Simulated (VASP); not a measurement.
# GaAs2 (R-3m) in VASP: relaxation of cell and atoms with PBE

Aim: the relaxation of cell and atoms of GaAs2 with PBE.

All numbers are computed with VASP 6.6.1; they aren't measurements. Logs are shortened: lines on timing, memory, paths and dates and some standing lists are left out, and cuts for length are marked.

## (1) The cell of the first run

It takes space group R-3m (No. 166, trigonal). The conventional cell has a = 4.619 Å, b = 4.619 Å, c = 13.204 Å, α = 90.00°, β = 90.00°, γ = 120.00°. Within 3.9 Å of Ga (site symmetry -3m) lie 8 As at 2.98 to 3.02 Å. As (site symmetry 3m) has 4 Ga at 2.98 to 3.02 Å and 6 As at 3.08 to 3.90 Å within 4.0 Å.

The cell was generated, and may not be a known phase.

## (2) Relaxation of cell and atoms, PBE

File INCAR:

```
SYSTEM = GaAs2
  PREC = Accurate
  ENCUT = 500
  EDIFF = 1E-7
  ISMEAR = 0
  SIGMA = 0.2
  LREAL = .False.
  LASPH = .True.
  NELM = 120
  ALGO = Normal
  ISIF = 3
  LWAVE = .False.
  LCHARG = .False.
  GGA = PE
  IBRION = 2
  NSW = 36
  EDIFFG = -0.08
  GGA_COMPAT = .False.
  NELMIN = 4
```

File KPOINTS:

```
regular mesh
0
Gamma
  5 5 5
  0 0 0
```

File POSCAR:

```
GaAs2
1.0
    2.3093198200      1.3332864200      4.4014430400
   -2.3093198200      1.3332864200      4.4014430400
    0.0000000000     -2.6665728400      4.4014430400
Ga As
1 2
Direct
    0.5000000000      0.5000000000      0.5000000000
    0.2746442900      0.2746442900      0.2746442900
    0.7253557100      0.7253557100      0.7253557100
```

Potentials or basis: VASP PAW PBE potentials, release 64 (Ga_d, As).

On the command line:

```console
$ cat potpaw_PBE.64/Ga_d/POTCAR potpaw_PBE.64/As/POTCAR > POTCAR
$ mpirun -np 1 vasp_std > vasp.out
```

OUTCAR:

```text
SYSTEM = GaAs2
   PREC = Accurate
   ENCUT = 500
   EDIFF = 1E-7
   ISMEAR = 0
   LREAL = .False.
   LASPH = .True.
   NELM = 120
   ISIF = 3
   GGA = PE
   IBRION = 2
   NSW = 36
   EDIFFG = -0.08
   NELMIN = 4

 ion  position               nearest neighbor table
   1  0.500  0.500  0.500-
   2  0.275  0.275  0.275-
   3  0.725  0.725  0.725-

  LATTYP: Found a trigonal (rhomboedric) cell.
 ALAT       =     5.1461938890
 COS(alpha) =     0.5972589739

  Lattice vectors:

 A1 = (   2.3093198200,   1.3332864200,   4.4014430400)
 A2 = (  -2.3093198200,   1.3332864200,   4.4014430400)
 A3 = (   0.0000000000,  -2.6665728400,   4.4014430400)

Analysis of symmetry for initial positions (statically):
=====================================================================
 Subroutine PRICEL returns:
 Original cell was already a primitive cell.

 Routine SETGRP: Setting up the symmetry group for a
 trigonal (rhombohedral) supercell.

 Subroutine GETGRP returns: Found 12 space group operations
 (whereof 12 operations were pure point group operations)
 out of a pool of 12 trial point group operations.

The static configuration has the point symmetry D_3d.

Analysis of symmetry for dynamics (positions and initial velocities):
=====================================================================
 Subroutine PRICEL returns:
 Original cell was already a primitive cell.

 Routine SETGRP: Setting up the symmetry group for a
 trigonal (rhombohedral) supercell.

 Subroutine GETGRP returns: Found 12 space group operations
 (whereof 12 operations were pure point group operations)
 out of a pool of 12 trial point group operations.

The dynamic configuration has the point symmetry D_3d.

 Subroutine INISYM returns: Found 12 space group operations
 (whereof 12 operations are pure point group operations),
 and found     1 'primitive' translations

----------------------------------------------------------------------------------------

                                     Primitive cell

  volume of cell :      81.3119

  direct lattice vectors                    reciprocal lattice vectors
     2.309319820  1.333286420  4.401443040     0.216513969  0.125004398  0.075732738
    -2.309319820  1.333286420  4.401443040    -0.216513969  0.125004398  0.075732738
     0.000000000 -2.666572840  4.401443040     0.000000000 -0.250008797  0.075732738

  length of vectors
     5.146193889  5.146193889  5.146193889     0.261227575  0.261227575  0.261227575

  position of ions in fractional coordinates (direct lattice)
     0.500000000  0.500000000  0.500000000
     0.274644290  0.274644290  0.274644290
     0.725355710  0.725355710  0.725355710

  ion indices of the primitive-cell ions
   primitive index   ion index
                 1           1
                 2           2
                 3           3

----------------------------------------------------------------------------------------

 KPOINTS: regular mesh

Automatic generation of k-mesh.
 Grid dimensions read from file:
 generate k-points for:    5    5    5

 Generating k-lattice:

  Cartesian coordinates                     Fractional coordinates (reciprocal lattice)
     0.043302794  0.025000880  0.015146548     0.200000000 -0.000000000  0.000000000
    -0.043302794  0.025000880  0.015146548    -0.000000000  0.200000000  0.000000000
     0.000000000 -0.050001759  0.015146548     0.000000000  0.000000000  0.200000000

  Length of vectors
     0.052245515  0.052245515  0.052245515

  Shift w.r.t. Gamma in fractional coordinates (k-lattice)
     0.000000000  0.000000000  0.000000000

 Subroutine IBZKPT returns following result:
 ===========================================

 Found     19 irreducible k-points:

 Following reciprocal coordinates:
            Coordinates               Weight
  0.000000  0.000000  0.000000      1.000000
  0.200000  0.000000  0.000000      6.000000
  0.400000  0.000000  0.000000      6.000000
  0.200000  0.200000  0.000000      6.000000
  0.400000  0.200000  0.000000     12.000000
 -0.400000  0.200000 -0.000000     12.000000
[... 11 lines left out ...]
  0.400000  0.400000  0.400000      2.000000
 -0.400000  0.400000  0.400000      6.000000
   k-points           NKPTS =     19   k-points in BZ     NKDIM =     19   number of bands    NBANDS=     15
   number of dos      NEDOS =    301   number of ions     NIONS =      3
   total plane-waves  NPLWV =  64000
   dimension x,y,z NGX =    40 NGY =   40 NGZ =   40
   dimension x,y,z NGXF=    80 NGYF=   80 NGZF=   80
   ions per type =               1   2
   NGX,Y,Z   is equivalent  to a cutoff of  12.92, 12.92, 12.92 a.u.
   NGXF,Y,Z  is equivalent  to a cutoff of  25.84, 25.84, 25.84 a.u.
 SYSTEM =  GaAs2
   PREC   = accura    normal or accurate (medium, high low for compatibility)
   ISTART =      0    job   : 0-new  1-cont  2-samecut
   ICHARG =      2    charge: 1-file 2-atom 10-const
   ISPIN  =      1    spin polarized calculation?
   LNONCOLLINEAR =      F non collinear calculations
   LSORBIT =      F    spin-orbit coupling
   LASPH  =      T    aspherical Exc in radial PAW
   ENCUT  =  500.0 eV  36.75 Ry    6.06 a.u.   9.38  9.38  9.38*2*pi/ulx,y,z
   NELM   =    120;   NELMIN=  4; NELMDL= -5     # of ELM steps
   EDIFF  = 0.1E-06   stopping-criterion for ELM
   LREAL  =      F    real-space projection
   EDIFFG = -.8E-01   stopping-criterion for IOM
   NSW    =     36    number of steps for IOM
   IBRION =      2    ionic relax: 0-MD 1-quasi-New 2-CG
   NFREE  =      1    steps in history (QN), initial steepest desc. (CG)
   ISIF   =      3    stress and relaxation
   ISYM   =      2    0-nonsym 1-usesym 2-fastsym
   POTIM  = 0.5000    time-step for ionic-motion
   TEBEG  =    0.0;   TEEND  =   0.0 temperature during run
   PSTRESS=    0.0 pullay stress
   NELECT =      23.0000    total number of electrons
   NUPDOWN=      -1.0000    fix difference up-down
   EMIN   =  10.00;   EMAX   =-10.00  energy-range for DOS
   EFERMI =   0.00;   METHOD = LEGACY
   ISMEAR =     0;   SIGMA  =   0.20  broadening in eV -4-tet -1-fermi 0-gaus
   EFERMI_NEDOS =   21; number of points for ismear=-14 and -15
   IALGO  =     38    algorithm
   IMIX   =      4    mixing-type and parameters
     AMIX     =   0.40;   BMIX     =  1.00
     AMIX_MAG =   1.60;   BMIX_MAG =  1.00
  volume/ion in A,a.u.               =      27.10       182.91
  Fermi-wavevector in a.u.,A,eV,Ry     =   1.074648  2.030790 15.712931  1.154868
  Thomas-Fermi vector in A             =   2.210482
   LORBIT       =      0    0 simple, 1 ext, 2 COOP (PROOUT), +10 PAW based schemes
   GGA     = PE    functional components
   LHFCALC =     F    Hartree Fock is set to
   AEXX    =    0.0000 exact exchange contribution
   IVDW    =     0    specifies the selected vdW correction
   LEPSILON=     F    determine dielectric tensor
   LRPA    =     F    only Hartree local field effects (RPA)
 conjugate gradient relaxation of ions
 non-spin polarized calculation
 Gauss-broadening in eV      SIGMA  =   0.20
  energy-cutoff  :      500.00
  volume of cell :       81.31
 maximum number of plane-waves:      2093
 NGX is ok and might be reduce to    40

--------------------------------------- Ionic step        1  -------------------------------------------

 number of electron      22.9999997 magnetization

 Free energy of the ion-electron system (eV)
  ---------------------------------------------------
  ext. energy  EPLUGINS =         0.00000000
  ---------------------------------------------------
  free energy    TOTEN  =       -10.96908795 eV

  energy without entropy =      -10.92330239  energy(sigma->0) =      -10.94619517

------------------------ aborting loop because EDIFF is reached ----------------------------------------

  FORCE on cell =-STRESS in cart. coord.  units (eV):
  Direction    XX          YY          ZZ          XY          YZ          ZX
  --------------------------------------------------------------------------------------
  -------------------------------------------------------------------------------------
  Total       -4.1707509     -4.1707509     -3.9823372      0.0000000     -0.0000000      0.0000000
  in kB      -82.1809133    -82.1809133    -78.4683888      0.0000000     -0.0000000      0.0000000
  external PRESSURE =     -80.9434052 kB  Pullay stress =       0.0000000 kB
[... 59 lines left out ...]
  energy  without entropy=      -11.4314390624  energy(sigma->0) =      -11.44326742

--------------------------------------- Ionic step        3  -------------------------------------------

 number of electron      23.0000004 magnetization

 E-fermi :   4.7347     XC(G=0):  -9.9803

 val. band max:        4.6450753039   @ k =   0.2000   0.2000   0.0000
 cond. band min:       4.7354213608   @ k =   0.4000   0.4000   0.4000
 fundamental gap:      0.0903460568
 Fermi energy:         4.7347133747

 k-point     1 :       0.0000    0.0000    0.0000
  band No.  band energies     occupation
      1     -10.2222      2.00000
      2     -10.1859      2.00000
      3     -10.1859      2.00000
      4     -10.1432      2.00000
      5     -10.1432      2.00000
      6      -8.8709      2.00000
      7      -3.4445      2.00000
      8       1.0865      2.00000
      9       2.4723      2.00000
     10       2.4723      2.00000
     11       2.8177      2.00000
     12       4.2506      1.99938
     13       5.3006      0.00006
     14       5.3006      0.00006
     15       7.0288      0.00000
[... 352 lines left out ...]
  FREE ENERGIE OF THE ION-ELECTRON SYSTEM (eV)
  ---------------------------------------------------
  free  energy   TOTEN  =       -11.4558680528 eV

  energy  without entropy=      -11.4329389230  energy(sigma->0) =      -11.44440349

 E-fermi :   4.1685     XC(G=0):  -9.9261

 val. band max:        4.1528735568   @ k =  -0.4000  -0.4000   0.2000
 cond. band min:       4.2461621667   @ k =   0.2000   0.0000   0.0000
 fundamental gap:      0.0932886099
 Fermi energy:         4.1685243682

 k-point     1 :       0.0000    0.0000    0.0000
  band No.  band energies     occupation
      1     -10.5447      2.00000
      2     -10.5447      2.00000
      3     -10.5292      2.00000
      4     -10.4949      2.00000
      5     -10.4949      2.00000
      6      -8.6907      2.00000
      7      -4.9771      2.00000
      8      -1.2903      2.00000
      9       3.7735      1.99478
     10       3.7735      1.99478
     11       4.9294      0.00000
     12       4.9294      0.00000
     13       5.0840      0.00000
     14       5.7899      0.00000
     15       8.3169      0.00000
[... 307 lines left out ...]
 k-point    19 :      -0.4000    0.4000    0.4000
  band No.  band energies     occupation
      1     -10.5715      2.00000
      2     -10.5408      2.00000
      3     -10.5209      2.00000
      4     -10.4976      2.00000
      5     -10.4890      2.00000
      6      -7.3046      2.00000
      7      -6.7649      2.00000
      8      -0.5331      2.00000
      9       2.3822      2.00000
     10       2.7088      2.00000
     11       3.8715      1.96430
     12       5.2282      0.00000
     13       5.2879      0.00000
     14       6.3589      0.00000
     15       9.4108      0.00000

[... ionic steps 4 to 27 ...]

--------------------------------------- Ionic step       28  -------------------------------------------

 number of electron      22.9999994 magnetization

------------------------ aborting loop because EDIFF is reached ----------------------------------------

  FORCE on cell =-STRESS in cart. coord.  units (eV):
  Direction    XX          YY          ZZ          XY          YZ          ZX
  --------------------------------------------------------------------------------------
  -------------------------------------------------------------------------------------
  Total        0.1159585      0.1159585     -0.2891202     -0.0000000      0.0000000      0.0000000
  in kB        2.9778775      2.9778775     -7.4247641     -0.0000000      0.0000000      0.0000000
  external PRESSURE =      -0.4896697 kB  Pullay stress =       0.0000000 kB
[... 59 lines left out ...]
  energy  without entropy=      -11.8925443920  energy(sigma->0) =      -11.90284789

--------------------------------------- Ionic step       30  -------------------------------------------

 number of electron      22.9999995 magnetization

 Free energy of the ion-electron system (eV)
  ---------------------------------------------------
  ext. energy  EPLUGINS =         0.00000000
  ---------------------------------------------------
  free energy    TOTEN  =       -11.91397922 eV

  energy without entropy =      -11.89400671  energy(sigma->0) =      -11.90399297

 E-fermi :   5.0760     XC(G=0): -10.2455

 val. band max:        4.9024340536   @ k =  -0.4000   0.4000   0.0000
 cond. band min:       5.1247369162   @ k =   0.4000   0.2000   0.0000
 fundamental gap:      0.2223028627
 Fermi energy:         5.0759516812

 k-point     1 :       0.0000    0.0000    0.0000
  band No.  band energies     occupation
      1      -9.6901      2.00000
      2      -9.6716      2.00000
      3      -9.6716      2.00000
      4      -9.6400      2.00000
      5      -9.6400      2.00000
      6      -8.7865      2.00000
      7      -4.0787      2.00000
      8      -1.5411      2.00000
      9       4.3294      2.00000
     10       4.3294      2.00000
     11       5.3778      0.03278
     12       6.7027      0.00000
     13       6.7027      0.00000
     14       7.4074      0.00000
     15       9.4320      0.00000
[... 352 lines left out ...]
  FREE ENERGIE OF THE ION-ELECTRON SYSTEM (eV)
  ---------------------------------------------------
  free  energy   TOTEN  =       -11.9139792200 eV

  energy  without entropy=      -11.8940067131  energy(sigma->0) =      -11.90399297

 reached required accuracy - stopping structural energy minimisation
```

It took 8.1 min on 1 thread of Intel Xeon 8481C, shared host; peak memory 0.26 GiB.

Results:

```yaml
Free_energy: -11.9140 eV
Relaxed_volume: 20.95 Å³/atom
Relaxed_cell: a = 5.637 Å, b = 5.637 Å, c = 5.637 Å, α = 38.68°, β = 38.68°, γ = 38.68°
Space_group_after_relaxing_to_0.1_Å: R-3m (No. 166)
Energy_gained_by_relaxing: 315.0 meV/atom
Ionic_steps: 30
Pressure_after_relaxing: 0.0 GPa
Largest_force_after_relaxing: 0.067 eV/Å
Band_gap_on_the_k_mesh: zero (an odd number of electrons rules out a gap without spin polarisation)
```

Forces on the atoms (eV/Å):
```
Ga   0.000  0.000  0.000
As   0.000  0.000  0.067
As   0.000  0.000 -0.067
```

The path:
| step | energy change (eV) | largest force (eV/Å) | pressure (GPa) | volume (Å³) |
| --- | --- | --- | --- | --- |
| 1 | 0.0000 | 0.2717 | -8.09 | 81.31 |
| 2 | -0.4860 | 0.3529 | -0.56 | 66.24 |
| 3 | -0.4868 | 0.3812 | -0.13 | 65.76 |
| 4 | -0.5116 | 0.3333 | -0.04 | 65.20 |
| 5 | -0.5676 | 0.1857 | 0.82 | 63.46 |
| 6 | -0.5971 | 0.6064 | 4.71 | 59.74 |
| 7 | -0.6141 | 0.0153 | 2.03 | 61.79 |
| 8 | -0.6184 | 0.2721 | 3.24 | 60.78 |
| 9 | -0.6314 | 0.3638 | 2.92 | 61.03 |
| 10 | -0.6554 | 0.6227 | 1.84 | 61.74 |
| 11 | -0.6202 | 0.8743 | 0.81 | 63.00 |
| 12 | -0.6533 | 0.7465 | 1.43 | 62.09 |
| 13 | -0.6726 | 0.6696 | 0.62 | 62.61 |
| 14 | -0.7069 | 0.4752 | -1.52 | 64.17 |
| 15 | -0.6869 | 0.3166 | -4.81 | 67.32 |
| 16 | -0.7128 | 0.3812 | -2.76 | 65.19 |
| 17 | -0.7342 | 0.3608 | -2.51 | 64.68 |
| 18 | -0.7910 | 0.3729 | -1.48 | 63.15 |
| 19 | -0.8752 | 0.3203 | 1.55 | 60.07 |
| 20 | -0.4650 | 1.4473 | 15.39 | 53.87 |
| 21 | -0.8838 | 0.2910 | 2.25 | 59.61 |
| 22 | -0.8856 | 0.2210 | 3.57 | 58.76 |
| 23 | -0.9000 | 0.1103 | 3.50 | 58.94 |
| 24 | -0.9038 | 0.0022 | 3.52 | 59.07 |
| 25 | -0.9221 | 0.0662 | 2.24 | 60.07 |
| 26 | -0.9372 | 0.2015 | 0.12 | 62.04 |
| 27 | -0.9373 | 0.2170 | -0.10 | 62.27 |
| 28 | -0.9404 | 0.1844 | -0.05 | 62.39 |
| 29 | -0.9441 | 0.0806 | 0.11 | 62.74 |
| 30 | -0.9449 | 0.0670 | 0.03 | 62.86 |

Final structure:
```cif
data_structure
_symmetry_space_group_name_H-M 'P 1'
_symmetry_Int_Tables_number 1
_cell_length_a 5.6366
_cell_length_b 5.6366
_cell_length_c 5.6366
_cell_angle_alpha 38.676
_cell_angle_beta 38.676
_cell_angle_gamma 38.676
_cell_volume 62.86
loop_
_atom_site_label
_atom_site_type_symbol
_atom_site_fract_x
_atom_site_fract_y
_atom_site_fract_z
_atom_site_occupancy
Ga1 Ga 0.50000 0.50000 0.50000 1
As1 As 0.28103 0.28103 0.28103 1
As2 As 0.71897 0.71897 0.71897 1
```

Caveat: the volume moved by over 15 % at a fixed basis, so the end points are rough; an odd number of electrons without spin polarisation forces a metal; a magnetic or distorted state may lie lower; the relaxation stopped at a loose force limit of 0.08 eV/Å, so its end isn't a converged minimum.

The gap in the log of VASP goes by the Fermi energy; the results here count the filled bands.